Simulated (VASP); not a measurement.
# Al (P6_3/mmc) in VASP: notebook

Runs on Al. Level: PBEsol. Tasks: single point, relaxation of cell and atoms.

Program: VASP 6.6.1. These are calculated values, not measurements. Logs are shortened: lines on timing, memory, paths and dates and some standing lists are left out, and cuts for length are marked.

## Step 1: The cell of the first run

It takes space group P6_3/mmc (No. 194, hexagonal). Conventional cell: a = 2.850 Å, b = 2.850 Å, c = 4.637 Å, α = 90.00°, β = 90.00°, γ = 120.00°. Al (site symmetry -6m2) has 12 Al at 2.84 to 2.85 Å within 3.7 Å.

This isn't the form of Al at room conditions, which is fcc.

## Step 2: Single point, PBEsol

INCAR reads:

```
SYSTEM = Al
PREC = Accurate
ENCUT = 500
EDIFF = 1E-6
ISMEAR = 0
SIGMA = 0.1
LREAL = .False.
LASPH = .True.
NELM = 120
ALGO = Normal
ISIF = 2
LWAVE = .False.
LCHARG = .False.
GGA = PS
NBANDS = 10
GGA_COMPAT = .False.
```

KPOINTS reads:

```
Automatic mesh
0
Gamma
  18 18 10
  0 0 0
```

POSCAR reads:

```
Al
1.0
    2.8502423163      0.0000000000      0.0000000000
   -1.4251211582      2.4683822529      0.0000000000
    0.0000000000      0.0000000000      4.6365687234
Al
2
Direct
    0.3333333333      0.6666666667      0.2500000000
    0.6666666667      0.3333333333      0.7500000000
```

Potentials or basis: VASP PAW PBE potentials, release 64 (Al).

Command:

```sh
$ cat potpaw_PBE.64/Al/POTCAR > POTCAR
$ mpirun -np 1 vasp_std > vasp.out
```

OUTCAR:

```text
SYSTEM = Al
   PREC = Accurate
   ENCUT = 500
   EDIFF = 1E-6
   ISMEAR = 0
   LREAL = .False.
   LASPH = .True.
   NELM = 120
   ISIF = 2
   GGA = PS

 ion  position               nearest neighbor table
   1  0.333  0.667  0.250-   2 2.84   2 2.84   2 2.84   2 2.84   2 2.84   2 2.84
   2  0.667  0.333  0.750-   1 2.84   1 2.84   1 2.84   1 2.84   1 2.84   1 2.84

  LATTYP: Found a hexagonal cell.
 ALAT       =     2.8502423163
 C/A-ratio  =     1.6267279090

  Lattice vectors:

 A1 = (   2.8502423163,   0.0000000000,   0.0000000000)
 A2 = (  -1.4251211582,   2.4683822529,   0.0000000000)
 A3 = (   0.0000000000,   0.0000000000,   4.6365687234)

Analysis of symmetry for initial positions (statically):
=====================================================================
 Subroutine PRICEL returns:
 Original cell was already a primitive cell.

 Routine SETGRP: Setting up the symmetry group for a
 hexagonal supercell.

 Subroutine GETGRP returns: Found 24 space group operations
 (whereof 12 operations were pure point group operations)
 out of a pool of 24 trial point group operations.

The static configuration has the point symmetry D_3d.
 The point group associated with its full space group is D_6h.

Analysis of symmetry for dynamics (positions and initial velocities):
=====================================================================
 Subroutine PRICEL returns:
 Original cell was already a primitive cell.

 Routine SETGRP: Setting up the symmetry group for a
 hexagonal supercell.

 Subroutine GETGRP returns: Found 24 space group operations
 (whereof 12 operations were pure point group operations)
 out of a pool of 24 trial point group operations.

The dynamic configuration has the point symmetry D_3d.
 The point group associated with its full space group is D_6h.

 Subroutine INISYM returns: Found 24 space group operations
 (whereof 12 operations are pure point group operations),
 and found     1 'primitive' translations

----------------------------------------------------------------------------------------

                                     Primitive cell

  volume of cell :      32.6205

  direct lattice vectors                    reciprocal lattice vectors
     2.850242316  0.000000000  0.000000000     0.350847363  0.202561819  0.000000000
    -1.425121158  2.468382253  0.000000000     0.000000000  0.405123639  0.000000000
     0.000000000  0.000000000  4.636568723     0.000000000  0.000000000  0.215676734

  length of vectors
     2.850242316  2.850242316  4.636568723     0.405123639  0.405123639  0.215676734

  position of ions in fractional coordinates (direct lattice)
     0.333333333  0.666666667  0.250000000
     0.666666667  0.333333333  0.750000000

  ion indices of the primitive-cell ions
   primitive index   ion index
                 1           1
                 2           2

----------------------------------------------------------------------------------------

 KPOINTS: Automatic mesh

Automatic generation of k-mesh.
 Grid dimensions read from file:
 generate k-points for:   18   18   10

 Generating k-lattice:

  Cartesian coordinates                     Fractional coordinates (reciprocal lattice)
     0.019491520  0.011253434  0.000000000     0.055555556 -0.000000000  0.000000000
     0.000000000  0.022506869  0.000000000     0.000000000  0.055555556  0.000000000
     0.000000000  0.000000000  0.021567673     0.000000000  0.000000000  0.100000000

  Length of vectors
     0.022506869  0.022506869  0.021567673

  Shift w.r.t. Gamma in fractional coordinates (k-lattice)
     0.000000000  0.000000000  0.000000000

 Subroutine IBZKPT returns following result:
 ===========================================

 Found    222 irreducible k-points:

 Following reciprocal coordinates:
            Coordinates               Weight
  0.000000  0.000000  0.000000      1.000000
  0.055556  0.000000  0.000000      6.000000
  0.111111  0.000000  0.000000      6.000000
  0.166667  0.000000  0.000000      6.000000
  0.222222  0.000000  0.000000      6.000000
  0.277778  0.000000  0.000000      6.000000
[... 16 lines left out ...]
  0.333333  0.111111  0.000000     12.000000
  0.388889  0.111111  0.000000     12.000000
 [... further k-points ...]
   k-points           NKPTS =    222   k-points in BZ     NKDIM =    222   number of bands    NBANDS=     10
   number of dos      NEDOS =    301   number of ions     NIONS =      2
   total plane-waves  NPLWV =  20736
   dimension x,y,z NGX =    24 NGY =   24 NGZ =   36
   dimension x,y,z NGXF=    48 NGYF=   48 NGZF=   72
   ions per type =               2
   NGX,Y,Z   is equivalent  to a cutoff of  14.00, 14.00, 12.91 a.u.
   NGXF,Y,Z  is equivalent  to a cutoff of  28.00, 28.00, 25.82 a.u.
 SYSTEM =  Al
   PREC   = accura    normal or accurate (medium, high low for compatibility)
   ISTART =      0    job   : 0-new  1-cont  2-samecut
   ICHARG =      2    charge: 1-file 2-atom 10-const
   ISPIN  =      1    spin polarized calculation?
   LNONCOLLINEAR =      F non collinear calculations
   LSORBIT =      F    spin-orbit coupling
   LASPH  =      T    aspherical Exc in radial PAW
   ENCUT  =  500.0 eV  36.75 Ry    6.06 a.u.   5.20  5.20  8.45*2*pi/ulx,y,z
   NELM   =    120;   NELMIN=  2; NELMDL= -5     # of ELM steps
   EDIFF  = 0.1E-05   stopping-criterion for ELM
   LREAL  =      F    real-space projection
   EDIFFG = 0.1E-04   stopping-criterion for IOM
   NSW    =      0    number of steps for IOM
   IBRION =     -1    ionic relax: 0-MD 1-quasi-New 2-CG
   NFREE  =      0    steps in history (QN), initial steepest desc. (CG)
   ISIF   =      2    stress and relaxation
   ISYM   =      2    0-nonsym 1-usesym 2-fastsym
   POTIM  = 0.5000    time-step for ionic-motion
   TEBEG  =    0.0;   TEEND  =   0.0 temperature during run
   PSTRESS=    0.0 pullay stress
   NELECT =       6.0000    total number of electrons
   NUPDOWN=      -1.0000    fix difference up-down
   EMIN   =  10.00;   EMAX   =-10.00  energy-range for DOS
   EFERMI =   0.00;   METHOD = LEGACY
   ISMEAR =     0;   SIGMA  =   0.10  broadening in eV -4-tet -1-fermi 0-gaus
   EFERMI_NEDOS =   21; number of points for ismear=-14 and -15
   IALGO  =     38    algorithm
   IMIX   =      4    mixing-type and parameters
     AMIX     =   0.40;   BMIX     =  1.00
     AMIX_MAG =   1.60;   BMIX_MAG =  1.00
  volume/ion in A,a.u.               =      16.31       110.07
  Fermi-wavevector in a.u.,A,eV,Ry     =   0.931026  1.759383 11.793647  0.866809
  Thomas-Fermi vector in A             =   2.057476
   LORBIT       =      0    0 simple, 1 ext, 2 COOP (PROOUT), +10 PAW based schemes
   GGA     = PS    functional components
   LHFCALC =     F    Hartree Fock is set to
   AEXX    =    0.0000 exact exchange contribution
   IVDW    =     0    specifies the selected vdW correction
   LEPSILON=     F    determine dielectric tensor
   LRPA    =     F    only Hartree local field effects (RPA)
 non-spin polarized calculation
 Gauss-broadening in eV      SIGMA  =   0.10
  energy-cutoff  :      500.00
  volume of cell :       32.62
 maximum number of plane-waves:       844
 NGX is ok and might be reduce to    24

 number of electron       6.0000000 magnetization

 Free energy of the ion-electron system (eV)
  ---------------------------------------------------
  ext. energy  EPLUGINS =         0.00000000
  ---------------------------------------------------
  free energy    TOTEN  =        -8.11622149 eV

  energy without entropy =       -8.11087394  energy(sigma->0) =       -8.11354771

 E-fermi :   8.0773     XC(G=0): -10.3003

 val. band max:        8.0749323500   @ k =   0.2778   0.2222   0.5000
 cond. band min:       8.0900309314   @ k =   0.3333   0.3333   0.3000
 fundamental gap:      0.0150985813
 Fermi energy:         8.0772658275

 k-point     1 :       0.0000    0.0000    0.0000
  band No.  band energies     occupation
      1      -3.1416      2.00000
      2       3.4547      2.00000
      3       3.7218      2.00000
      4      18.6554      0.00000
      5      18.6554      0.00000
      6      19.0457      0.00000
      7      19.0457      0.00000
      8      20.2567      0.00000
      9      22.1288      0.00000
     10      22.6246      0.00000

 k-point     2 :       0.0556    0.0000    0.0000
  band No.  band energies     occupation
      1      -3.0667      2.00000
      2       3.5241      2.00000
      3       3.7950      2.00000
      4      17.1016      0.00000
      5      17.7413      0.00000
      6      18.9310      0.00000
      7      20.0877      0.00000
      8      20.9320      0.00000
      9      22.4146      0.00000
     10      22.6777      0.00000

 k-point     3 :       0.1111    0.0000    0.0000
  band No.  band energies     occupation
      1      -2.8421      2.00000
      2       3.7323      2.00000
      3       4.0135      2.00000
      4      15.0366      0.00000
      5      16.7864      0.00000
      6      18.1574      0.00000
      7      20.7879      0.00000
      8      20.9246      0.00000
      9      21.4074      0.00000
     10      22.0513      0.00000

 k-point     4 :       0.1667    0.0000    0.0000
  band No.  band energies     occupation
      1      -2.4688      2.00000
      2       4.0792      2.00000
      3       4.3747      2.00000
      4      12.9856      0.00000
      5      15.9560      0.00000
      6      17.2475      0.00000
      7      18.9912      0.00000
      8      19.3328      0.00000
      9      21.5850      0.00000
     10      22.0259      0.00000
[... 222 lines left out ...]
 k-point    22 :       0.2778    0.1111    0.0000
  band No.  band energies     occupation
      1      -0.2499      2.00000
      2       6.1576      2.00000
      3       6.2920      2.00000
      4       7.8247      1.99965
      5      11.2819      0.00000
      6      13.6978      0.00000
      7      14.2977      0.00000
      8      17.6391      0.00000
      9      17.8193      0.00000
     10      18.9609      0.00000

 k-point    23 :       0.3333    0.1111    0.0000
  band No.  band energies     occupation
      1       0.6998      2.00000
      2       5.7280      2.00000
      3       7.0518      2.00000
      4       7.6617      2.00000
      5      10.8522      0.00000
      6      12.1321      0.00000
      7      12.9135      0.00000
      8      17.2663      0.00000
      9      17.5158      0.00000
     10      18.6464      0.00000

 k-point    24 :       0.3889    0.1111    0.0000
  band No.  band energies     occupation
      1       1.7856      2.00000
      2       4.3462      2.00000
      3       8.0613      1.17841
      4       8.5406      0.00000
      5      10.3600      0.00000
      6      10.7149      0.00000
      7      11.8645      0.00000
      8      17.0450      0.00000
      9      17.3325      0.00000
     10      18.4546      0.00000

 [... further k-points ...]

------------------------ aborting loop because EDIFF is reached ----------------------------------------

  FORCE on cell =-STRESS in cart. coord.  units (eV):
  Direction    XX          YY          ZZ          XY          YZ          ZX
  --------------------------------------------------------------------------------------
  -------------------------------------------------------------------------------------
  Total        0.0146165      0.0146165      0.0146949     -0.0000000      0.0000000      0.0000000
  in kB        0.7179007      0.7179007      0.7217509     -0.0000000      0.0000000      0.0000000
  external PRESSURE =       0.7191841 kB  Pullay stress =       0.0000000 kB

 VOLUME and BASIS-vectors are now :
 -----------------------------------------------------------------------------
  energy-cutoff  :      500.00
  volume of cell :       32.62
      direct lattice vectors                 reciprocal lattice vectors
     2.850242316  0.000000000  0.000000000     0.350847363  0.202561819  0.000000000
    -1.425121158  2.468382253  0.000000000     0.000000000  0.405123639  0.000000000
     0.000000000  0.000000000  4.636568723     0.000000000  0.000000000  0.215676734

 POSITION                                       TOTAL-FORCE (eV/Angst)
 -----------------------------------------------------------------------------------
     -0.00000      1.64559      1.15914        -0.000000      0.000000      0.000000
      1.42512      0.82279      3.47743         0.000000     -0.000000      0.000000
 -----------------------------------------------------------------------------------
    total drift:                               -0.000000      0.000000     -0.000000

  FREE ENERGIE OF THE ION-ELECTRON SYSTEM (eV)
  ---------------------------------------------------
  free  energy   TOTEN  =        -8.1162214915 eV

  energy  without entropy=       -8.1108739351  energy(sigma->0) =       -8.11354771
```

It used 45 s of CPU time on 1 thread of Intel(R) Xeon(R) Processor (Emerald Rapids), on a shared host.

What came out:

```yaml
Free_energy: -8.1162 eV
Pressure: 0.1 GPa
Band_gap_on_the_k_mesh: zero (bands 3 and 4 overlap by 7.43 eV)
```

Caveat: the PAW data sets were made with another functional, which shifts forces and pressure a little.

(Continued in part 2 of 2.)

The gap in the log of VASP goes by the Fermi energy; the results here count the filled bands.